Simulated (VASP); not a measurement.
The system is Mg2ZnS3.

```xyz
6
Lattice="3.7995 0.0000 0.0000 0.0000 3.7995 0.0000 0.0000 0.0000 8.3707" Properties=species:S:1:pos:R:3 pbc="T T T"
Mg    0.0000    1.8998    6.1232
Mg    1.8998    0.0000    2.2475
Zn    0.0000    0.0000    0.0000
S     0.0000    1.8998    3.2102
S     1.8998    0.0000    5.1605
S     1.8998    1.8998    0.0000
```

The cell was generated, and may not be a known phase.

```yaml
Program: VASP 6.6.1
Task: relaxation of cell and atoms
Functional: PBE
Potentials_or_basis: VASP PAW PBE potentials, release 64 (Mg, Zn, S)
Cutoff: 600 eV
k_mesh: 3 × 3 × 2
Occupations: gaussian, width 0.15 eV
Spin: no spin polarisation
```

At the start: pressure -6.6 GPa; volume 20.14 Å³/atom.

Problem. How do energy, volume and symmetry change on relaxing?

Solution. Over 16 steps the energy falls by 442.7 meV/atom and the volume is 22.07 Å³/atom (+9.6 %); space group P-4m2 (No. 115, to 0.1 Å) before and after.

Step by step:
| step | energy change (eV) | largest force (eV/Å) | pressure (GPa) | volume (Å³) |
| --- | --- | --- | --- | --- |
| 1 | 0.0000 | 1.4418 | -6.60 | 120.84 |
| 2 | -0.6139 | 1.4484 | -0.42 | 106.91 |
| 3 | -0.6745 | 1.3982 | 3.51 | 101.54 |
| 4 | -1.0584 | 1.2246 | 3.81 | 101.66 |
| 5 | -1.8243 | 0.4635 | 5.22 | 102.03 |
| 6 | -1.8772 | 0.4413 | 5.70 | 102.18 |
| 7 | -2.0702 | 0.8711 | -3.71 | 119.47 |
| 8 | -2.1129 | 0.7316 | -1.38 | 113.85 |
| 9 | -2.3785 | 0.5687 | -0.31 | 115.52 |
| 10 | -2.4774 | 0.3839 | 2.41 | 116.80 |
| 11 | -2.5861 | 0.3571 | -0.33 | 126.42 |
| 12 | -2.5973 | 0.3630 | -1.10 | 130.03 |
| 13 | -2.6450 | 0.1420 | 0.18 | 130.26 |
| 14 | -2.6499 | 0.0744 | 0.75 | 130.35 |
| 15 | -2.6525 | 0.1330 | -0.14 | 133.97 |
| 16 | -2.6559 | 0.0779 | 0.22 | 132.40 |

Final structure:
```
Mg Zn S
1.0
     3.53247    0.00000    0.00000
     0.00000    3.53247    0.00000
     0.00000    0.00000   10.61067
Mg Zn S
2 1 3
Direct
  0.00000 0.50000 0.60648
  0.50000 0.00000 0.39352
  0.00000 0.00000 0.00000
  0.00000 0.50000 0.36519
  0.50000 0.00000 0.63481
  0.50000 0.50000 0.00000
```

Caveat: the k points lie up to 0.59 Å⁻¹ apart in the final cell; a cell axis changed by over 15 % at a fixed basis, so the end point is rough; the relaxation stopped at a loose force limit of 0.08 eV/Å, so its end isn't a converged minimum.

Timing: the PBE cell relaxation behind this (6 atoms in its input) took 6.3 min of wall time on one MPI rank of Intel Xeon 8481C. Command: `mpirun -np 1 vasp_std > vasp.out`. The host was shared, so the time is rough.
